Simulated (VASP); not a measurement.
# Al3BSb2 in VASP: a series of runs, part 2 of 2

VASP 6.6.1.

### Step 4. Single point, PBE

This run uses another cell than the first one, of 35.35 Å³/atom.

The input, INCAR:

```
SYSTEM = Al3BSb2
PREC     = Accurate       ! precision mode
ENCUT    = 500            ! plane-wave cutoff, eV
EDIFF    = 1E-6           ! SCF threshold, eV
ISMEAR   = 0              ! smearing method
SIGMA    = 0.2            ! smearing width, eV
LREAL    = .False.        ! projectors in reciprocal space
LASPH    = .True.         ! aspherical terms in the spheres
NELM     = 120            ! most SCF steps
ALGO     = Normal         ! electronic algorithm
ISIF     = 2              ! what is computed and relaxed
LWAVE    = .False.        ! write WAVECAR
LCHARG   = .False.        ! write CHGCAR
GGA      = PE             ! functional
NBANDS   = 20             ! bands
GGA_COMPAT= .False.
```

The input, KPOINTS:

```
Automatic mesh
0
Gamma
  4 4 2
  0 0 0
```

The input, POSCAR:

```
Al3BSb2
1.0
    5.2175216018      0.0000000000      0.0000000000
    0.0000000000      5.2175216018      0.0000000000
    0.0000000000      0.0000000000      7.7910832694
Al B Sb
3 1 2
Direct
    0.5000000000      0.5000000000      0.1744240558
    0.5000000000      0.5000000000      0.8255759442
    0.5000000000      0.5000000000      0.5000000000
    0.0000000000      0.0000000000      0.5000000000
    0.5000000000      0.0000000000      0.5000000000
    0.0000000000      0.5000000000      0.5000000000
```

Potentials or basis: VASP PAW PBE potentials, release 64 (Al, B, Sb).

On the command line:

```sh
> cat potpaw_PBE.64/Al/POTCAR potpaw_PBE.64/B/POTCAR potpaw_PBE.64/Sb/POTCAR > POTCAR
> mpirun -np 1 vasp_std > vasp.out
```

OUTCAR:

```text
SYSTEM = Al3BSb2
   PREC = Accurate
   ENCUT = 500
   EDIFF = 1E-6
   ISMEAR = 0
   LREAL = .False.
   LASPH = .True.
   NELM = 120
   ISIF = 2
   GGA = PE

 ion  position               nearest neighbor table
   1  0.500  0.500  0.174-   3 2.54   2 2.72
   2  0.500  0.500  0.826-   3 2.54   1 2.72
   3  0.500  0.500  0.500-   1 2.54   2 2.54   5 2.61   6 2.61   5 2.61   6 2.61
   4  0.000  0.000  0.500-   5 2.61   6 2.61   6 2.61   5 2.61
   5  0.500  0.000  0.500-   3 2.61   4 2.61   3 2.61   4 2.61   6 3.69   6 3.69   6 3.69   6 3.69

   6  0.000  0.500  0.500-   3 2.61   4 2.61   4 2.61   3 2.61   5 3.69   5 3.69   5 3.69   5 3.69

  LATTYP: Found a simple tetragonal cell.
 ALAT       =     5.2175216018
 C/A-ratio  =     1.4932536679

  Lattice vectors:

 A1 = (   5.2175216018,   0.0000000000,   0.0000000000)
 A2 = (   0.0000000000,   5.2175216018,   0.0000000000)
 A3 = (   0.0000000000,   0.0000000000,   7.7910832694)

Analysis of symmetry for initial positions (statically):
=====================================================================
 Subroutine PRICEL returns:
 Original cell was already a primitive cell.

 Routine SETGRP: Setting up the symmetry group for a
 simple tetragonal supercell.

 Subroutine GETGRP returns: Found 16 space group operations
 (whereof 16 operations were pure point group operations)
 out of a pool of 16 trial point group operations.

The static configuration has the point symmetry D_4h.

Analysis of symmetry for dynamics (positions and initial velocities):
=====================================================================
 Subroutine PRICEL returns:
 Original cell was already a primitive cell.

 Routine SETGRP: Setting up the symmetry group for a
 simple tetragonal supercell.

 Subroutine GETGRP returns: Found 16 space group operations
 (whereof 16 operations were pure point group operations)
 out of a pool of 16 trial point group operations.

The dynamic configuration has the point symmetry D_4h.

 Subroutine INISYM returns: Found 16 space group operations
 (whereof 16 operations are pure point group operations),
 and found     1 'primitive' translations

----------------------------------------------------------------------------------------

                                     Primitive cell

  volume of cell :     212.0930

  direct lattice vectors                    reciprocal lattice vectors
     5.217521602  0.000000000  0.000000000     0.191661880  0.000000000  0.000000000
     0.000000000  5.217521602  0.000000000     0.000000000  0.191661880  0.000000000
     0.000000000  0.000000000  7.791083269     0.000000000  0.000000000  0.128351856

  length of vectors
     5.217521602  5.217521602  7.791083269     0.191661880  0.191661880  0.128351856

  position of ions in fractional coordinates (direct lattice)
     0.500000000  0.500000000  0.174424056
     0.500000000  0.500000000  0.825575944
     0.500000000  0.500000000  0.500000000
     0.000000000  0.000000000  0.500000000
     0.500000000  0.000000000  0.500000000
     0.000000000  0.500000000  0.500000000

  ion indices of the primitive-cell ions
   primitive index   ion index
[... 37 lines left out ...]
  0.500000  0.000000  0.000000      2.000000
  0.250000  0.250000  0.000000      4.000000
  0.500000  0.250000  0.000000      4.000000
  0.500000  0.500000  0.000000      1.000000
  0.000000  0.000000  0.500000      1.000000
  0.250000  0.000000  0.500000      4.000000
  0.500000  0.000000  0.500000      2.000000
  0.250000  0.250000  0.500000      4.000000
  0.500000  0.250000  0.500000      4.000000
  0.500000  0.500000  0.500000      1.000000
   k-points           NKPTS =     12   k-points in BZ     NKDIM =     12   number of bands    NBANDS=     20
   number of dos      NEDOS =    301   number of ions     NIONS =      6
   total plane-waves  NPLWV =  96000
   dimension x,y,z NGX =    40 NGY =   40 NGZ =   60
   dimension x,y,z NGXF=    80 NGYF=   80 NGZF=  120
   ions per type =               3   1   2
   NGX,Y,Z   is equivalent  to a cutoff of  12.75, 12.75, 12.80 a.u.
   NGXF,Y,Z  is equivalent  to a cutoff of  25.49, 25.49, 25.61 a.u.
 SYSTEM =  Al3BSb2
   PREC   = accura    normal or accurate (medium, high low for compatibility)
   ISTART =      0    job   : 0-new  1-cont  2-samecut
   ICHARG =      2    charge: 1-file 2-atom 10-const
   ISPIN  =      1    spin polarized calculation?
   LNONCOLLINEAR =      F non collinear calculations
   LSORBIT =      F    spin-orbit coupling
   LASPH  =      T    aspherical Exc in radial PAW
   ENCUT  =  500.0 eV  36.75 Ry    6.06 a.u.   9.51  9.51 14.20*2*pi/ulx,y,z
   NELM   =    120;   NELMIN=  2; NELMDL= -5     # of ELM steps
   EDIFF  = 0.1E-05   stopping-criterion for ELM
   LREAL  =      F    real-space projection
   EDIFFG = 0.1E-04   stopping-criterion for IOM
   NSW    =      0    number of steps for IOM
   IBRION =     -1    ionic relax: 0-MD 1-quasi-New 2-CG
   NFREE  =      0    steps in history (QN), initial steepest desc. (CG)
   ISIF   =      2    stress and relaxation
   ISYM   =      2    0-nonsym 1-usesym 2-fastsym
   POTIM  = 0.5000    time-step for ionic-motion
   TEBEG  =    0.0;   TEEND  =   0.0 temperature during run
   PSTRESS=    0.0 pullay stress
   NELECT =      22.0000    total number of electrons
   NUPDOWN=      -1.0000    fix difference up-down
   EMIN   =  10.00;   EMAX   =-10.00  energy-range for DOS
   EFERMI =   0.00;   METHOD = LEGACY
   ISMEAR =     0;   SIGMA  =   0.20  broadening in eV -4-tet -1-fermi 0-gaus
   EFERMI_NEDOS =   21; number of points for ismear=-14 and -15
   IALGO  =     38    algorithm
   IMIX   =      4    mixing-type and parameters
     AMIX     =   0.40;   BMIX     =  1.00
     AMIX_MAG =   1.60;   BMIX_MAG =  1.00
  volume/ion in A,a.u.               =      35.35       238.55
  Fermi-wavevector in a.u.,A,eV,Ry     =   0.769202  1.453581  8.050178  0.591671
  Thomas-Fermi vector in A             =   1.870140
   LORBIT       =      0    0 simple, 1 ext, 2 COOP (PROOUT), +10 PAW based schemes
   GGA     = PE    functional components
   LHFCALC =     F    Hartree Fock is set to
   AEXX    =    0.0000 exact exchange contribution
   IVDW    =     0    specifies the selected vdW correction
   LEPSILON=     F    determine dielectric tensor
   LRPA    =     F    only Hartree local field effects (RPA)
 non-spin polarized calculation
 Gauss-broadening in eV      SIGMA  =   0.20
  energy-cutoff  :      500.00
  volume of cell :      212.09
 maximum number of plane-waves:      5441
 NGX is ok and might be reduce to    40

 number of electron      22.0000000 magnetization

 Free energy of the ion-electron system (eV)
  ---------------------------------------------------
  ext. energy  EPLUGINS =         0.00000000
  ---------------------------------------------------
  free energy    TOTEN  =       -19.83253529 eV

  energy without entropy =      -19.78174523  energy(sigma->0) =      -19.80714026

 E-fermi :   2.5589     XC(G=0):  -7.2076

 val. band max:        2.5389973850   @ k =   0.5000   0.5000   0.5000
 cond. band min:       2.5866535938   @ k =   0.0000   0.0000   0.5000
 fundamental gap:      0.0476562088
 Fermi energy:         2.5589249462

 k-point     1 :       0.0000    0.0000    0.0000
  band No.  band energies     occupation
      1      -8.9668      2.00000
      2      -5.5678      2.00000
      3      -3.2929      2.00000
      4      -2.7447      2.00000
      5      -2.3660      2.00000
      6      -2.3660      2.00000
[... 265 lines left out ...]
     19       5.2056      0.00000
     20       6.3375      0.00000

------------------------ aborting loop because EDIFF is reached ----------------------------------------

  FORCE on cell =-STRESS in cart. coord.  units (eV):
  Direction    XX          YY          ZZ          XY          YZ          ZX
  --------------------------------------------------------------------------------------
  -------------------------------------------------------------------------------------
  Total        0.1689203      0.1689203     -0.3146757      0.0000000     -0.0000000     -0.0000000
  in kB        1.2760450      1.2760450     -2.3770996      0.0000000     -0.0000000     -0.0000000
  external PRESSURE =       0.0583301 kB  Pullay stress =       0.0000000 kB

 VOLUME and BASIS-vectors are now :
 -----------------------------------------------------------------------------
  energy-cutoff  :      500.00
  volume of cell :      212.09
      direct lattice vectors                 reciprocal lattice vectors
     5.217521602  0.000000000  0.000000000     0.191661880  0.000000000  0.000000000
     0.000000000  5.217521602  0.000000000     0.000000000  0.191661880  0.000000000
     0.000000000  0.000000000  7.791083269     0.000000000  0.000000000  0.128351856

 POSITION                                       TOTAL-FORCE (eV/Angst)
 -----------------------------------------------------------------------------------
      2.60876      2.60876      1.35895         0.000000      0.000000      0.006522
      2.60876      2.60876      6.43213        -0.000000      0.000000     -0.006522
      2.60876      2.60876      3.89554         0.000000     -0.000000      0.000000
      0.00000      0.00000      3.89554         0.000000     -0.000000      0.000000
      2.60876      0.00000      3.89554         0.000000     -0.000000      0.000000
      0.00000      2.60876      3.89554         0.000000     -0.000000      0.000000
 -----------------------------------------------------------------------------------
    total drift:                                0.000000     -0.000000     -0.000000

  FREE ENERGIE OF THE ION-ELECTRON SYSTEM (eV)
  ---------------------------------------------------
  free  energy   TOTEN  =       -19.8325352894 eV

  energy  without entropy=      -19.7817452313  energy(sigma->0) =      -19.80714026
```

Run time: 63 s. Hardware: 1 thread of Intel Xeon 8481C, shared host; peak memory 0.31 GiB.

What came out:

```
Free energy            : -19.8325 eV
Pressure               : 0.0 GPa
Largest force          : 0.007 eV/Å
Band gap on the k mesh : zero (bands 11 and 12 overlap by 1.37 eV)
```

Forces in eV/Å, atoms in the order of the input:
```
Al   0.000  0.000  0.007
Al   0.000  0.000 -0.007
Al   0.000  0.000  0.000
B    0.000  0.000  0.000
Sb   0.000  0.000  0.000
Sb   0.000  0.000  0.000
```

Caveat: the k points lie up to 0.40 Å⁻¹ apart, too coarse for converged energies and pressures of a metal; spin-orbit coupling is left out, which moves the levels of the heavy elements.

### Step 5. Summary

| task | cell | k mesh | gap on the mesh (eV) | pressure (GPa) | largest force (eV/Å) |
| --- | --- | --- | --- | --- | --- |
| relaxation of cell and atoms | relaxed from a = 4.732, b = 4.732, c = 5.095 Å, 6 atoms, atomic positions A | 4 × 4 × 3 | none | -0.2 | - |
| single point | a = 3.784, b = 3.784, c = 8.768 Å, angles 90.0, 90.0, 90.1°, 6 atoms, atomic positions B | 5 × 5 × 2 | none | 0.3 | 0.02 |
| single point | a = 5.218, b = 5.218, c = 7.791 Å, 6 atoms, atomic positions C | 4 × 4 × 2 | none | 0.0 | 0.01 |

Alike in all rows: level PBE; potentials or basis VASP PAW PBE potentials, release 64 (Al, B, Sb); no spin polarisation; cutoff (eV) 500; smearing gaussian 0.2 eV.

Caveats: some runs use coarse meshes; spin-orbit coupling is left out, which moves the levels of the heavy elements.

Total energies depend on the potentials used, so only differences within one code and one set of settings carry meaning.

The gap in the log of VASP goes by the Fermi energy; the results here count the filled bands.